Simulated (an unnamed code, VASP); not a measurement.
NiH2Cl: VASP beside the unnamed code

```xyz
4
Lattice="4.0781 0.0000 0.0000 0.0000 2.8484 2.6627 0.0000 -2.8484 2.6627" Properties=species:S:1:pos:R:3 pbc="T T T"
Ni    2.0391    0.0000    3.5769
H     2.0391    0.4194    1.9818
H     2.0391   -0.4194    1.9818
Cl    0.0000    0.0000    4.3086
```

Change from the starting cell: species swapped into the PrNiC2 type (Amm2, No. 38).

Alike in both runs: functional PBE; k mesh 4 × 4 × 4; occupations gaussian, width 0.1 eV; collinear spin.

The unnamed code relaxed the structure, and its values are those at the end. VASP's run is a single point on that final structure, the one shown.

```csv
,VASP,unnamed code
version,VASP 6.6.1,unnamed code
potentials or method,"VASP PAW PBE potentials, release 64 (Ni, H, Cl)","scalar-relativistic, plane waves, PAW"
plane-wave cutoff (eV),520,420
valence electrons in the cell,19,27
```

|  | VASP | unnamed code | unnamed code less VASP |
| --- | --- | --- | --- |
| gap on the k mesh at the Fermi level (eV) | none | none | - |
| pressure (GPa) | 0.0 | 0.0 | -0.01 |
| rms of the force components (eV/Å) | 0.014 | 0.003 | -0.0114 |
| net moment per atom (μB) | 0.25 | 0.25 | 0.000 |
| size of the moment on the site where the two differ most (μB) | 0.85 | 0.76 | -0.090 |

Site moments also hang on the region over which each program counts them. A gap of «none» marks a metal or a gap that the smearing closes. VASP's potentials hold 19 valence electrons a cell and the unnamed code's 27, so a difference there can come from the potentials and not from the codes.

The k mesh is coarse, so the values compare programs but aren't converged.

Cost of the runs:

|  | VASP | unnamed code |
| --- | --- | --- |
| wall time | not given | 19 s |
| run on | 1 core | 1 thread |
| processor | Intel Xeon 8259CL | Intel Xeon at 2.3 GHz |
| launch command | `mpirun -np 1 vasp_std > vasp.out` | `dft run input.yaml --threads 1 --pin off --max-ram 2560MiB --backend cpu --events-out ev --progress --plain --runs-dir out` |

Each time is that of a single run on a shared host, so it is rough. The unnamed code's time covers its whole relaxation, of 5 steps. The unnamed code was a development build.
